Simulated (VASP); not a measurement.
# PbSe (Fm-3m) in VASP: further runs

Runs on PbSe. Level: B3LYP. Tasks: single point.

Everything below comes from runs of VASP 6.6.1. Logs are shortened: lines on timing, memory, paths and dates and some standing lists are left out, and cuts for length are marked.

## Step 1: The cell of the first run

Symmetry: Fm-3m, No. 225, cubic system. The conventional cell has a = 6.039 Å, b = 6.039 Å, c = 6.039 Å, α = 90.00°, β = 90.00°, γ = 90.00°. Pb (site symmetry m-3m) has 6 Se at 3.02 Å within 4.0 Å. Se (site symmetry m-3m) has 6 Pb at 3.02 Å within 4.0 Å.

## Step 2: Single point, B3LYP

File POSCAR:

```
PbSe
1.0
    0.0000000000      3.0192847941      3.0192847941
    3.0192847941      0.0000000000      3.0192847941
    3.0192847941      3.0192847941      0.0000000000
Pb Se
1 1
Direct
    0.0000000000      0.0000000000      0.0000000000
    0.5000000000      0.5000000000      0.5000000000
```

File INCAR.step1:

```
SYSTEM = PbSe
ALGO = Normal ; EDIFF = 1E-5
ENCUT = 520 ; GGA = PE
ISIF = 2 ; ISMEAR = -1
LASPH = .TRUE. ; LCHARG = .FALSE.
LREAL = .FALSE. ; LWAVE = .TRUE.
NBANDS = 17 ; NELM = 60
PREC = Accurate ; SIGMA = 0.05
```

File INCAR.step2:

```
SYSTEM = PbSe
AEXX = 0.2 ; AGGAC = 0.81
AGGAX = 0.72 ; ALDAC = 0.19
ALGO = Normal ; EDIFF = 1E-6
ENCUT = 520 ; GGA = B3
ISIF = 2 ; ISMEAR = -1
ISTART = 1 ; LASPH = .TRUE.
LCHARG = .FALSE. ; LHFCALC = .TRUE.
LREAL = .FALSE. ; LWAVE = .FALSE.
NBANDS = 17 ; NELM = 60
PREC = Accurate ; PRECFOCK = Normal
SIGMA = 0.05
```

File KPOINTS:

```
k-points
0
G
  4 4 4
  0 0 0
```

Potentials or basis: VASP PAW PBE potentials, release 64 (Pb_d, Se).

Run with:

```bash
$ cat potpaw_PBE.64/Pb_d/POTCAR potpaw_PBE.64/Se/POTCAR > POTCAR
$ cp INCAR.step1 INCAR
$ mpirun -np 1 vasp_std > vasp.out
$ cp INCAR.step2 INCAR
$ mpirun -np 1 vasp_std > vasp.out
```

OUTCAR:

```text
SYSTEM = PbSe
   AEXX = 0.2
   EDIFF = 1E-6
   ENCUT = 520
   GGA = B3
   ISIF = 2
   ISMEAR = -1
   ISTART = 1
   LASPH = .TRUE.
   LHFCALC = .TRUE.
   LREAL = .FALSE.
   NELM = 60
   PREC = Accurate
   PRECFOCK = Normal

 ion  position               nearest neighbor table
   1  0.000  0.000  0.000-   2 3.02   2 3.02   2 3.02   2 3.02   2 3.02   2 3.02
   2  0.500  0.500  0.500-   1 3.02   1 3.02   1 3.02   1 3.02   1 3.02   1 3.02

  LATTYP: Found a face centered cubic cell.
 ALAT       =     6.0385695882

  Lattice vectors:

 A1 = (   0.0000000000,   3.0192847941,   3.0192847941)
 A2 = (   3.0192847941,   0.0000000000,   3.0192847941)
 A3 = (   3.0192847941,   3.0192847941,   0.0000000000)

Analysis of symmetry for initial positions (statically):
=====================================================================
 Subroutine PRICEL returns:
 Original cell was already a primitive cell.

 Routine SETGRP: Setting up the symmetry group for a
 face centered cubic supercell.

 Subroutine GETGRP returns: Found 48 space group operations
 (whereof 48 operations were pure point group operations)
 out of a pool of 48 trial point group operations.

The static configuration has the point symmetry O_h .

Analysis of symmetry for dynamics (positions and initial velocities):
=====================================================================
 Subroutine PRICEL returns:
 Original cell was already a primitive cell.

 Routine SETGRP: Setting up the symmetry group for a
 face centered cubic supercell.

 Subroutine GETGRP returns: Found 48 space group operations
 (whereof 48 operations were pure point group operations)
 out of a pool of 48 trial point group operations.

The dynamic configuration has the point symmetry O_h .

 Subroutine INISYM returns: Found 48 space group operations
 (whereof 48 operations are pure point group operations),
 and found     1 'primitive' translations

----------------------------------------------------------------------------------------

                                     Primitive cell

  volume of cell :      55.0481

  direct lattice vectors                    reciprocal lattice vectors
     0.000000000  3.019284794  3.019284794    -0.165602132  0.165602132  0.165602132
[... 70 lines left out ...]
   LREAL  =      F    real-space projection
   EDIFFG = 0.1E-04   stopping-criterion for IOM
   NSW    =      0    number of steps for IOM
   IBRION =     -1    ionic relax: 0-MD 1-quasi-New 2-CG
   NFREE  =      0    steps in history (QN), initial steepest desc. (CG)
   ISIF   =      2    stress and relaxation
   ISYM   =      3    0-nonsym 1-usesym 2-fastsym
   POTIM  = 0.5000    time-step for ionic-motion
   TEBEG  =    0.0;   TEEND  =   0.0 temperature during run
   PSTRESS=    0.0 pullay stress
   NELECT =      20.0000    total number of electrons
   NUPDOWN=      -1.0000    fix difference up-down
   EMIN   =  10.00;   EMAX   =-10.00  energy-range for DOS
   EFERMI =   0.00;   METHOD = LEGACY
   ISMEAR =    -1;   SIGMA  =   0.05  broadening in eV -4-tet -1-fermi 0-gaus
   EFERMI_NEDOS =   21; number of points for ismear=-14 and -15
   IALGO  =     38    algorithm
   IMIX   =      1    mixing-type and parameters
     AMIX     =   0.40;   BMIX     =  1.00
     AMIX_MAG =   1.60;   BMIX_MAG =  1.00
  volume/ion in A,a.u.               =      27.52       185.74
  Fermi-wavevector in a.u.,A,eV,Ry     =   1.168165  2.207511 18.566630  1.364609
  Thomas-Fermi vector in A             =   2.304655
   LORBIT       =      0    0 simple, 1 ext, 2 COOP (PROOUT), +10 PAW based schemes
   GGA     = B3    functional components
   LHFCALC =     T    Hartree Fock is set to
   PRECFOCK=normal    Normal, Fast or Accurate (Low or Medium for compatibility)
   ENCUT4O =  -1.0   cutoff for four orbital integrals eV
   NKREDX  =     1    reduce k-point grid by
   NKREDY  =     1    reduce k-point grid by
   NKREDZ  =     1    reduce k-point grid by
   AEXX    =    0.2000 exact exchange contribution
   HFSCREEN=    0.0000 screening length (either q_TF or 0.3 A-1)
   HFSCREENC=   0.0000 screening length for correlation (either q_TF or 0.3 A-1)
   ENCUTFOCK=  -1.0 apply spherical cutoff to Coloumb kernel
   IVDW    =     0    specifies the selected vdW correction
   LEPSILON=     F    determine dielectric tensor
   LRPA    =     F    only Hartree local field effects (RPA)
 non-spin polarized calculation
  energy-cutoff  :      520.00
  volume of cell :       55.05
 maximum number of plane-waves:      1524
  NGX = 24; NGY = 24; NGZ = 24

 number of electron      20.0000005 magnetization

 Free energy of the ion-electron system (eV)
  ---------------------------------------------------
  ext. energy  EPLUGINS =         0.00000000
  ---------------------------------------------------
  free energy    TOTEN  =        -9.17558300 eV

  energy without entropy =       -9.17558082  energy(sigma->0) =       -9.17558191

 E-fermi :   5.9244     XC(G=0):  -7.7118

 val. band max:        5.3668542870   @ k =   0.5000   0.0000   0.0000
 cond. band min:       6.4819847234   @ k =   0.5000   0.0000   0.0000
 fundamental gap:      1.1151304365
 Fermi energy:         5.9244196224

 k-point     1 :       0.0000    0.0000    0.0000
  band No.  band energies     occupation
      1     -13.1101      2.00000
      2     -13.1101      2.00000
      3     -13.0980      2.00000
      4     -13.0980      2.00000
      5     -13.0980      2.00000
      6      -9.8719      2.00000
[... 137 lines left out ...]
      4     -13.0841      2.00000
      5     -13.0463      2.00000
      6      -8.1195      2.00000
[... 9 lines left out ...]
     16      18.8178      0.00000
     17      19.5028      0.00000

------------------------ aborting loop because EDIFF is reached ----------------------------------------

  FORCE on cell =-STRESS in cart. coord.  units (eV):
  Direction    XX          YY          ZZ          XY          YZ          ZX
  --------------------------------------------------------------------------------------
  -------------------------------------------------------------------------------------
  Total        2.5271145      2.5271145      2.5271145     -0.0000000      0.0000000     -0.0000000
  in kB       73.5517949     73.5517949     73.5517949     -0.0000000      0.0000000     -0.0000000
  external PRESSURE =      73.5517949 kB  Pullay stress =       0.0000000 kB

 VOLUME and BASIS-vectors are now :
 -----------------------------------------------------------------------------
  energy-cutoff  :      520.00
  volume of cell :       55.05
      direct lattice vectors                 reciprocal lattice vectors
     0.000000000  3.019284794  3.019284794    -0.165602132  0.165602132  0.165602132
     3.019284794  0.000000000  3.019284794     0.165602132 -0.165602132  0.165602132
     3.019284794  3.019284794  0.000000000     0.165602132  0.165602132 -0.165602132

 POSITION                                       TOTAL-FORCE (eV/Angst)
 -----------------------------------------------------------------------------------
      0.00000      0.00000      0.00000        -0.000000     -0.000000     -0.000000
      3.01928      3.01928      3.01928         0.000000      0.000000      0.000000
 -----------------------------------------------------------------------------------
    total drift:                                0.000000     -0.000001     -0.000000

  FREE ENERGIE OF THE ION-ELECTRON SYSTEM (eV)
  ---------------------------------------------------
  free  energy   TOTEN  =        -9.1755830008 eV

  energy  without entropy=       -9.1755808202  energy(sigma->0) =       -9.17558191
```

OUTCAR.step1:

```text
SYSTEM = PbSe
   EDIFF = 1E-5
   ENCUT = 520
   GGA = PE
   ISIF = 2
   ISMEAR = -1
   LASPH = .TRUE.
[... 361 lines left out ...]
      0.00000      0.00000      0.00000        -0.000000      0.000000     -0.000000
      3.01928      3.01928      3.01928         0.000000     -0.000000      0.000000
 -----------------------------------------------------------------------------------
    total drift:                                0.000000     -0.000000     -0.000000

  FREE ENERGIE OF THE ION-ELECTRON SYSTEM (eV)
  ---------------------------------------------------
  free  energy   TOTEN  =        -8.1178796255 eV

  energy  without entropy=       -8.1119600167  energy(sigma->0) =       -8.11491982
```

It took 8.8 min on 1 thread of Intel Xeon Platinum 8259CL at 2.50GHz (Skylake/Cascade Lake), shared host; peak memory 0.19 GiB.

What came out:

- Free energy: -9.1756 eV
- Pressure: 7.4 GPa
- Band gap on the k mesh: 1.12 eV

Caveat: the k points lie up to 0.45 Å⁻¹ apart; the PAW data sets were made with another functional, which shifts forces and pressure a little; spin-orbit coupling is left out, which moves the levels of the heavy elements. A k mesh can miss the band edges.

## Step 3: Single point, B3LYP

This run uses another cell than the first one, of 28.10 Å³/atom.

File POSCAR:

```
PbSe
1.0
    0.0000000000      3.0401081059      3.0401081059
    3.0401081059      0.0000000000      3.0401081059
    3.0401081059      3.0401081059      0.0000000000
Pb Se
1 1
Direct
    0.0000000000      0.0000000000      0.0000000000
    0.5000000000      0.5000000000      0.5000000000
```

File INCAR.step1:

```
ALGO = Normal
EDIFF = 1E-5
ENCUT = 520
GGA = PE
ISIF = 2
ISMEAR = -1
LASPH = T
LCHARG = F
LREAL = F
LWAVE = T
NBANDS = 17
NELM = 80
PREC = Accurate
SIGMA = 0.05
```

File INCAR.step2:

```
AEXX = 0.2
AGGAC = 0.81
AGGAX = 0.72
ALDAC = 0.19
ALGO = Normal
EDIFF = 1E-7
ENCUT = 520
GGA = B3
ISIF = 2
ISMEAR = -1
ISTART = 1
LASPH = T
LCHARG = F
LHFCALC = T
LREAL = F
LWAVE = F
NBANDS = 17
NELM = 80
PREC = Accurate
PRECFOCK = Normal
SIGMA = 0.05
```

File KPOINTS:

```
k-points
0
Gamma
  4 4 4
```

Potentials or basis: VASP PAW PBE potentials, release 64 (Pb_d, Se).

Run with:

```bash
$ cat potpaw_PBE.64/Pb_d/POTCAR potpaw_PBE.64/Se/POTCAR > POTCAR
$ cp INCAR.step1 INCAR
$ mpirun -np 1 vasp_std > vasp.out
$ cp INCAR.step2 INCAR
$ mpirun -np 1 vasp_std > vasp.out
```

It took 12 min on 1 thread of Intel Xeon Platinum 8259CL at 2.50GHz (Skylake/Cascade Lake), shared host; peak memory 0.19 GiB.

It converged, with:

| Property | Result |
| --- | --- |
| Free energy | -9.2231 eV |
| Pressure | 5.8 GPa |
| Band gap on the k mesh | 1.19 eV |

Levels at points of the mesh, in eV from the valence-band top:
```tsv
k point	band 7	band 8	band 9	band 10	band 11	band 12	band 13	band 14
(0.00, 0.00, 0.00)	-6.73	-2.27	-2.27	-2.27	5.85	5.85	5.85	7.75
(0.50, 0.00, 0.00)	-9.72	-1.80	-1.80	0.00	1.19	2.55	2.55	10.07
(0.50, 0.50, 0.00)	-8.04	-5.66	-3.75	-3.75	4.82	6.86	6.86	7.41
```

Caveat: the k points lie up to 0.45 Å⁻¹ apart; the PAW data sets were made with another functional, which shifts forces and pressure a little; spin-orbit coupling is left out, which moves the levels of the heavy elements.

## Step 4: Single point, B3LYP

This run uses another cell than the first one, of 28.67 Å³/atom.

File POSCAR:

```
PbSe
1.0
    0.0000000000      3.0606500000      3.0606500000
    3.0606500000      0.0000000000      3.0606500000
    3.0606500000      3.0606500000      0.0000000000
Pb Se
1 1
Direct
    0.0000000000      0.0000000000      0.0000000000
    0.5000000000      0.5000000000      0.5000000000
```

File INCAR.step1:

```
ALGO = Normal
EDIFF = 1E-5
ENCUT = 520
GGA = PE
ISIF = 2
ISMEAR = -1
LASPH = True
LCHARG = False
LREAL = False
LWAVE = True
NBANDS = 17
NELM = 80
PREC = Accurate
SIGMA = 0.05
```

Changes to INCAR.step2 since step 3:

```diff
@@ -11,7 +11,7 @@
 ISTART = 1
-LASPH = T
-LCHARG = F
-LHFCALC = T
-LREAL = F
-LWAVE = F
+LASPH = True
+LCHARG = False
+LHFCALC = True
+LREAL = False
+LWAVE = False
 NBANDS = 17
```

KPOINTS is that of step 3.

Potentials or basis: VASP PAW PBE potentials, release 64 (Pb_d, Se).

Run with:

```bash
$ cat potpaw_PBE.64/Pb_d/POTCAR potpaw_PBE.64/Se/POTCAR > POTCAR
$ cp INCAR.step1 INCAR
$ mpirun -np 1 vasp_std > vasp.out
$ cp INCAR.step2 INCAR
$ mpirun -np 1 vasp_std > vasp.out
```

OUTCAR:

```text
AEXX = 0.2
   EDIFF = 1E-7
   ENCUT = 520
   GGA = B3
   ISIF = 2
   ISMEAR = -1
   ISTART = 1
   LASPH = True
   LHFCALC = True
   LREAL = False
   NELM = 80
   PREC = Accurate
   PRECFOCK = Normal

 ion  position               nearest neighbor table
   1  0.000  0.000  0.000-   2 3.06   2 3.06   2 3.06   2 3.06   2 3.06   2 3.06
   2  0.500  0.500  0.500-   1 3.06   1 3.06   1 3.06   1 3.06   1 3.06   1 3.06

  LATTYP: Found a face centered cubic cell.
 ALAT       =     6.1213000000

  Lattice vectors:

 A1 = (   0.0000000000,   3.0606500000,   3.0606500000)
 A2 = (   3.0606500000,   0.0000000000,   3.0606500000)
 A3 = (   3.0606500000,   3.0606500000,   0.0000000000)

Analysis of symmetry for initial positions (statically):
=====================================================================
 Subroutine PRICEL returns:
 Original cell was already a primitive cell.

 Routine SETGRP: Setting up the symmetry group for a
 face centered cubic supercell.

 Subroutine GETGRP returns: Found 48 space group operations
 (whereof 48 operations were pure point group operations)
 out of a pool of 48 trial point group operations.

[... 151 lines left out ...]

 E-fermi :   5.4223     XC(G=0):  -7.5635

 val. band max:        4.7910425371   @ k =   0.5000   0.0000   0.0000
 cond. band min:       6.0535048437   @ k =   0.5000   0.0000   0.0000
 fundamental gap:      1.2624623066
 Fermi energy:         5.4222722220

 k-point     1 :       0.0000    0.0000    0.0000
  band No.  band energies     occupation
      1     -13.5614      2.00000
      2     -13.5614      2.00000
      3     -13.5525      2.00000
      4     -13.5525      2.00000
      5     -13.5525      2.00000
      6     -10.0196      2.00000
[... 137 lines left out ...]
      4     -13.5405      2.00000
      5     -13.5086      2.00000
      6      -8.4397      2.00000
[... 9 lines left out ...]
     16      18.1034      0.00000
     17      18.9500      0.00000

------------------------ aborting loop because EDIFF is reached ----------------------------------------

  FORCE on cell =-STRESS in cart. coord.  units (eV):
  Direction    XX          YY          ZZ          XY          YZ          ZX
  --------------------------------------------------------------------------------------
  -------------------------------------------------------------------------------------
  Total        1.6070018      1.6070018      1.6070018     -0.0000000      0.0000000     -0.0000000
  in kB       44.9009934     44.9009934     44.9009934     -0.0000000      0.0000000     -0.0000000
  external PRESSURE =      44.9009934 kB  Pullay stress =       0.0000000 kB

 VOLUME and BASIS-vectors are now :
 -----------------------------------------------------------------------------
  energy-cutoff  :      520.00
  volume of cell :       57.34
      direct lattice vectors                 reciprocal lattice vectors
     0.000000000  3.060650000  3.060650000    -0.163363991  0.163363991  0.163363991
     3.060650000  0.000000000  3.060650000     0.163363991 -0.163363991  0.163363991
     3.060650000  3.060650000  0.000000000     0.163363991  0.163363991 -0.163363991

 POSITION                                       TOTAL-FORCE (eV/Angst)
 -----------------------------------------------------------------------------------
      0.00000      0.00000      0.00000        -0.000000     -0.000000     -0.000000
      3.06065      3.06065      3.06065         0.000000      0.000000      0.000000
 -----------------------------------------------------------------------------------
    total drift:                               -0.000000      0.000000     -0.000000

  FREE ENERGIE OF THE ION-ELECTRON SYSTEM (eV)
  ---------------------------------------------------
  free  energy   TOTEN  =        -9.2603024133 eV

  energy  without entropy=       -9.2603018530  energy(sigma->0) =       -9.26030213
```

OUTCAR.step1:

```text
EDIFF = 1E-5
   ENCUT = 520
   GGA = PE
   ISIF = 2
   ISMEAR = -1
[... 361 lines left out ...]
 -----------------------------------------------------------------------------------
      0.00000      0.00000      0.00000        -0.000000      0.000000     -0.000000
      3.06065      3.06065      3.06065         0.000000      0.000000      0.000000
 -----------------------------------------------------------------------------------
    total drift:                                0.000000     -0.000000     -0.000000

  FREE ENERGIE OF THE ION-ELECTRON SYSTEM (eV)
  ---------------------------------------------------
  free  energy   TOTEN  =        -8.1690260942 eV

  energy  without entropy=       -8.1665176454  energy(sigma->0) =       -8.16777187
```

Run time: 32 min. Hardware: 1 thread of Intel Xeon Platinum 8259CL at 2.50GHz (Skylake/Cascade Lake), shared host; peak memory 0.2 GiB.

Results:

* Free energy: -9.2603 eV
* Pressure: 4.5 GPa
* Band gap on the k mesh: 1.26 eV

Levels at points of the mesh, in eV from the valence-band top:
| k point | band 7 | band 8 | band 9 | band 10 | band 11 | band 12 | band 13 | band 14 |
| --- | --- | --- | --- | --- | --- | --- | --- | --- |
| (0.00, 0.00, 0.00) | -6.74 | -2.15 | -2.15 | -2.15 | 5.82 | 5.82 | 5.82 | 7.82 |
| (0.50, 0.00, 0.00) | -9.57 | -1.69 | -1.69 | 0.00 | 1.26 | 2.61 | 2.61 | 10.06 |
| (0.50, 0.50, 0.00) | -7.98 | -5.45 | -3.59 | -3.59 | 4.93 | 6.80 | 6.80 | 7.34 |

Caveat: the k points lie up to 0.44 Å⁻¹ apart; the PAW data sets were made with another functional, which shifts forces and pressure a little; spin-orbit coupling is left out, which moves the levels of the heavy elements.

(Part 1 of 2 ends here.)
